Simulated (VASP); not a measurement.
# Se (Fm-3m) in VASP: single point with LDA

Aim: the single point of Se with LDA.

All numbers are computed with VASP 6.6.1; they aren't measurements. Logs are shortened: lines on timing, memory, paths and dates and some standing lists are left out, and cuts for length are marked.

### 1 The cell of the first run

It takes space group Fm-3m (No. 225, cubic). Conventional cell: a = 5.617 Å, b = 5.617 Å, c = 5.617 Å, α = 90.00°, β = 90.00°, γ = 90.00°. Se (site symmetry m-3m) has 12 Se at 3.97 Å within 5.2 Å.

### 2 Single point, LDA

File INCAR:

```
SYSTEM = Se
PREC = Accurate
ENCUT = 500
EDIFF = 1E-6
ISMEAR = 1
SIGMA = 0.1
LREAL = .FALSE.
LASPH = .TRUE.
NELM = 120
ALGO = Normal
ISIF = 2
LWAVE = .FALSE.
LCHARG = .FALSE.
GGA = CA
NBANDS = 9
GGA_COMPAT = .FALSE.
```

File KPOINTS:

```
Automatic mesh
0
G
  5 5 5
  0 0 0
```

File POSCAR:

```
Se
1.0
    0.0000000000      2.8084500000      2.8084500000
    2.8084500000      0.0000000000      2.8084500000
    2.8084500000      2.8084500000      0.0000000000
Se
1
Direct
    0.5000000000      0.5000000000      0.5000000000
```

Potentials or basis: VASP PAW LDA potentials, release 64 (Se).

On the command line:

```
cat potpaw_LDA.64/Se/POTCAR > POTCAR
mpirun -np 1 vasp_std > vasp.out
```

OUTCAR:

```text
SYSTEM = Se
   PREC = Accurate
   ENCUT = 500
   EDIFF = 1E-6
   ISMEAR = 1
   LREAL = .FALSE.
   LASPH = .TRUE.
   NELM = 120
   ISIF = 2
   GGA = CA

 ion  position               nearest neighbor table
   1  0.500  0.500  0.500-

  LATTYP: Found a face centered cubic cell.
 ALAT       =     5.6169000000

  Lattice vectors:

 A1 = (   0.0000000000,   2.8084500000,   2.8084500000)
 A2 = (   2.8084500000,   0.0000000000,   2.8084500000)
 A3 = (   2.8084500000,   2.8084500000,   0.0000000000)

Analysis of symmetry for initial positions (statically):
=====================================================================
 Subroutine PRICEL returns:
 Original cell was already a primitive cell.

 Routine SETGRP: Setting up the symmetry group for a
 face centered cubic supercell.

 Subroutine GETGRP returns: Found 48 space group operations
 (whereof 48 operations were pure point group operations)
 out of a pool of 48 trial point group operations.

The static configuration has the point symmetry O_h .

Analysis of symmetry for dynamics (positions and initial velocities):
=====================================================================
 Subroutine PRICEL returns:
 Original cell was already a primitive cell.

 Routine SETGRP: Setting up the symmetry group for a
 face centered cubic supercell.

 Subroutine GETGRP returns: Found 48 space group operations
 (whereof 48 operations were pure point group operations)
 out of a pool of 48 trial point group operations.

The dynamic configuration has the point symmetry O_h .

 Subroutine INISYM returns: Found 48 space group operations
 (whereof 48 operations are pure point group operations),
 and found     1 'primitive' translations

----------------------------------------------------------------------------------------

                                     Primitive cell

  volume of cell :      44.3027

  direct lattice vectors                    reciprocal lattice vectors
     0.000000000  2.808450000  2.808450000    -0.178034147  0.178034147  0.178034147
     2.808450000  0.000000000  2.808450000     0.178034147 -0.178034147  0.178034147
     2.808450000  2.808450000  0.000000000     0.178034147  0.178034147 -0.178034147

  length of vectors
     3.971748079  3.971748079  3.971748079     0.308364188  0.308364188  0.308364188

  position of ions in fractional coordinates (direct lattice)
     0.500000000  0.500000000  0.500000000

  ion indices of the primitive-cell ions
   primitive index   ion index
                 1           1

----------------------------------------------------------------------------------------

 KPOINTS: Automatic mesh

Automatic generation of k-mesh.
 Grid dimensions read from file:
 generate k-points for:    5    5    5

 Generating k-lattice:

  Cartesian coordinates                     Fractional coordinates (reciprocal lattice)
    -0.035606829  0.035606829  0.035606829     0.200000000  0.000000000  0.000000000
     0.035606829 -0.035606829  0.035606829     0.000000000  0.200000000  0.000000000
     0.035606829  0.035606829 -0.035606829     0.000000000  0.000000000  0.200000000

  Length of vectors
     0.061672838  0.061672838  0.061672838

  Shift w.r.t. Gamma in fractional coordinates (k-lattice)
     0.000000000  0.000000000  0.000000000

 Subroutine IBZKPT returns following result:
 ===========================================

 Found     10 irreducible k-points:

 Following reciprocal coordinates:
            Coordinates               Weight
  0.000000  0.000000  0.000000      1.000000
  0.200000  0.000000  0.000000      8.000000
  0.400000  0.000000  0.000000      8.000000
  0.200000  0.200000  0.000000      6.000000
  0.400000  0.200000  0.000000     24.000000
 -0.400000  0.200000  0.000000     24.000000
 -0.200000  0.200000  0.000000     12.000000
  0.400000  0.400000  0.000000      6.000000
 -0.400000  0.400000  0.000000     12.000000
 -0.400000  0.400000  0.200000     24.000000
   k-points           NKPTS =     10   k-points in BZ     NKDIM =     10   number of bands    NBANDS=      9
   number of dos      NEDOS =    301   number of ions     NIONS =      1
   total plane-waves  NPLWV =  27000
   dimension x,y,z NGX =    30 NGY =   30 NGZ =   30
   dimension x,y,z NGXF=    60 NGYF=   60 NGZF=   60
   ions per type =               1
   NGX,Y,Z   is equivalent  to a cutoff of  12.56, 12.56, 12.56 a.u.
   NGXF,Y,Z  is equivalent  to a cutoff of  25.11, 25.11, 25.11 a.u.
 SYSTEM =  Se
   PREC   = accura    normal or accurate (medium, high low for compatibility)
   ISTART =      0    job   : 0-new  1-cont  2-samecut
   ICHARG =      2    charge: 1-file 2-atom 10-const
   ISPIN  =      1    spin polarized calculation?
   LNONCOLLINEAR =      F non collinear calculations
   LSORBIT =      F    spin-orbit coupling
   LASPH  =      T    aspherical Exc in radial PAW
   ENCUT  =  500.0 eV  36.75 Ry    6.06 a.u.   7.24  7.24  7.24*2*pi/ulx,y,z
   NELM   =    120;   NELMIN=  2; NELMDL= -5     # of ELM steps
   EDIFF  = 0.1E-05   stopping-criterion for ELM
   LREAL  =      F    real-space projection
   EDIFFG = 0.1E-04   stopping-criterion for IOM
   NSW    =      0    number of steps for IOM
   IBRION =     -1    ionic relax: 0-MD 1-quasi-New 2-CG
   NFREE  =      0    steps in history (QN), initial steepest desc. (CG)
   ISIF   =      2    stress and relaxation
   ISYM   =      2    0-nonsym 1-usesym 2-fastsym
   POTIM  = 0.5000    time-step for ionic-motion
   TEBEG  =    0.0;   TEEND  =   0.0 temperature during run
   PSTRESS=    0.0 pullay stress
   NELECT =       6.0000    total number of electrons
   NUPDOWN=      -1.0000    fix difference up-down
   EMIN   =  10.00;   EMAX   =-10.00  energy-range for DOS
   EFERMI =   0.00;   METHOD = LEGACY
   ISMEAR =     1;   SIGMA  =   0.10  broadening in eV -4-tet -1-fermi 0-gaus
   EFERMI_NEDOS =   21; number of points for ismear=-14 and -15
   IALGO  =     38    algorithm
   IMIX   =      4    mixing-type and parameters
     AMIX     =   0.40;   BMIX     =  1.00
     AMIX_MAG =   1.60;   BMIX_MAG =  1.00
  volume/ion in A,a.u.               =      44.30       298.97
  Fermi-wavevector in a.u.,A,eV,Ry     =   0.840715  1.588720  9.616610  0.706801
  Thomas-Fermi vector in A             =   1.955141
   LORBIT       =      0    0 simple, 1 ext, 2 COOP (PROOUT), +10 PAW based schemes
   GGA     = CA    functional components
   LHFCALC =     F    Hartree Fock is set to
   AEXX    =    0.0000 exact exchange contribution
   IVDW    =     0    specifies the selected vdW correction
   LEPSILON=     F    determine dielectric tensor
   LRPA    =     F    only Hartree local field effects (RPA)
 non-spin polarized calculation
 Methfessel and Paxton  Order N= 1 SIGMA  =   0.10
  energy-cutoff  :      500.00
  volume of cell :       44.30
 maximum number of plane-waves:      1139
 NGX is ok and might be reduce to    30
   NGX = 15   NGY = 15   NGZ = 15

 number of electron       6.0000002 magnetization

 Free energy of the ion-electron system (eV)
  ---------------------------------------------------
  ext. energy  EPLUGINS =         0.00000000
  ---------------------------------------------------
  free energy    TOTEN  =        -1.78587594 eV

  energy without entropy =       -1.78417547  energy(sigma->0) =       -1.78530912

 E-fermi :  -1.5785     XC(G=0):  -7.6149

 val. band max:       -1.6196344608   @ k =  -0.4000   0.4000   0.0000
 cond. band min:      -1.5534212168   @ k =   0.4000   0.2000   0.0000
 fundamental gap:      0.0662132440
 Fermi energy:        -1.5784624594

 k-point     1 :       0.0000    0.0000    0.0000
  band No.  band energies     occupation
      1     -13.4454      2.00000
      2      -0.7471     -0.00000
      3      -0.7471     -0.00000
      4      -0.7471     -0.00000
      5       3.8970      0.00000
      6       9.2779      0.00000
      7       9.2779      0.00000
      8       9.2779      0.00000
      9      12.1588      0.00000

 k-point     2 :       0.2000    0.0000    0.0000
  band No.  band energies     occupation
      1     -13.2733      2.00000
      2      -2.0209      2.00000
      3      -0.8699     -0.00000
      4      -0.8699     -0.00000
      5       5.1486      0.00000
      6       8.3562      0.00000
      7       9.5664      0.00000
      8       9.5664      0.00000
      9      11.4943      0.00000

 k-point     3 :       0.4000    0.0000    0.0000
  band No.  band energies     occupation
      1     -12.9639      2.00000
      2      -3.4807      2.00000
      3      -1.0516     -0.00000
      4      -1.0516     -0.00000
      5       5.5225      0.00000
      6       8.9432      0.00000
      7       8.9432      0.00000
      8       9.3436      0.00000
      9      12.1360      0.00000

 k-point     4 :       0.2000    0.2000    0.0000
  band No.  band energies     occupation
      1     -13.2163      2.00000
      2      -1.9701      2.00000
      3      -1.1371     -0.00000
      4      -1.1371     -0.00000
      5       5.5887      0.00000
      6       7.4667      0.00000
      7       9.3236      0.00000
      8      10.3531      0.00000
      9      10.3531      0.00000

 k-point     5 :       0.4000    0.2000    0.0000
  band No.  band energies     occupation
      1     -12.9489      2.00000
      2      -3.0290      2.00000
      3      -1.5534      0.59054
      4      -1.3512     -0.00601
      5       6.1440      0.00000
      6       7.4440      0.00000
      7       8.5679      0.00000
      8      10.3459      0.00000
      9      12.4368      0.00000

 k-point     6 :      -0.4000    0.2000    0.0000
  band No.  band energies     occupation
      1     -12.8360      2.00000
      2      -3.3693      2.00000
      3      -1.9760      2.00000
      4      -1.2431     -0.00002
      5       6.4878      0.00000
      6       7.4499      0.00000
      7       9.4804      0.00000
      8       9.7439      0.00000
      9      13.2414      0.00000

 k-point     7 :      -0.2000    0.2000    0.0000
  band No.  band energies     occupation
      1     -13.0513      2.00000
      2      -2.7309      2.00000
      3      -1.6660      2.01377
      4      -0.9451     -0.00000
      5       6.5576      0.00000
      6       7.9813      0.00000
      7       8.2584      0.00000
      8       9.9463      0.00000
      9      10.6376      0.00000

 k-point     8 :       0.4000    0.4000    0.0000
  band No.  band energies     occupation
      1     -12.8072      2.00000
      2      -3.2369      2.00000
      3      -1.6776      2.04846
      4      -1.6776      2.04845
      5       5.0571      0.00000
      6       6.0870      0.00000
      7      10.7606      0.00000
      8      12.9805      0.00000
      9      12.9805      0.00000

 k-point     9 :      -0.4000    0.4000    0.0000
  band No.  band energies     occupation
      1     -12.7349      2.00000
      2      -3.1765      2.00000
      3      -2.3581      2.00000
      4      -1.6196      1.63568
      5       5.3935      0.00000
      6       6.9136      0.00000
      7      10.3884      0.00000
      8      11.9268      0.00000
      9      12.8612      0.00000

 k-point    10 :      -0.4000    0.4000    0.2000
  band No.  band energies     occupation
      1     -12.7748      2.00000
      2      -3.0272      2.00000
      3      -2.3544      2.00000
      4      -1.6899      2.06654
      5       6.4242      0.00000
      6       7.7122      0.00000
      7       8.3629      0.00000
      8      10.8141      0.00000
      9      13.2677      0.00000

------------------------ aborting loop because EDIFF is reached ----------------------------------------

  FORCE on cell =-STRESS in cart. coord.  units (eV):
  Direction    XX          YY          ZZ          XY          YZ          ZX
  --------------------------------------------------------------------------------------
  -------------------------------------------------------------------------------------
  Total       -2.5547616     -2.5547616     -2.5547616      0.0000000      0.0000000      0.0000000
  in kB      -92.3912562    -92.3912562    -92.3912562      0.0000000      0.0000000      0.0000000
  external PRESSURE =     -92.3912562 kB  Pullay stress =       0.0000000 kB

 VOLUME and BASIS-vectors are now :
 -----------------------------------------------------------------------------
  energy-cutoff  :      500.00
  volume of cell :       44.30
      direct lattice vectors                 reciprocal lattice vectors
     0.000000000  2.808450000  2.808450000    -0.178034147  0.178034147  0.178034147
     2.808450000  0.000000000  2.808450000     0.178034147 -0.178034147  0.178034147
     2.808450000  2.808450000  0.000000000     0.178034147  0.178034147 -0.178034147

 POSITION                                       TOTAL-FORCE (eV/Angst)
 -----------------------------------------------------------------------------------
      2.80845      2.80845      2.80845        -0.000000      0.000000     -0.000000
 -----------------------------------------------------------------------------------
    total drift:                               -0.000000     -0.000000      0.000000

  FREE ENERGIE OF THE ION-ELECTRON SYSTEM (eV)
  ---------------------------------------------------
  free  energy   TOTEN  =        -1.7858759403 eV

  energy  without entropy=       -1.7841754700  energy(sigma->0) =       -1.78530912
```

It took 3.6 s on 1 thread of Intel Xeon 6975P-C, shared host; peak memory 0.14 GiB.

What came out:

| Property | Result |
| --- | --- |
| Free energy | -1.7859 eV |
| Pressure | -9.2 GPa |
| Band gap on the k mesh | zero (band 3 reaches -0.75 eV, above the bottom of band 4 at -1.69 eV) |

Levels at points of the mesh, in eV from the Fermi level:
```csv
k point,band 1,band 2,band 3,band 4,band 5,band 6,band 7
"(0.00, 0.00, 0.00)",-11.87,0.83,0.83,0.83,5.48,10.86,10.86
```

Caveat: the k points lie up to 0.39 Å⁻¹ apart.
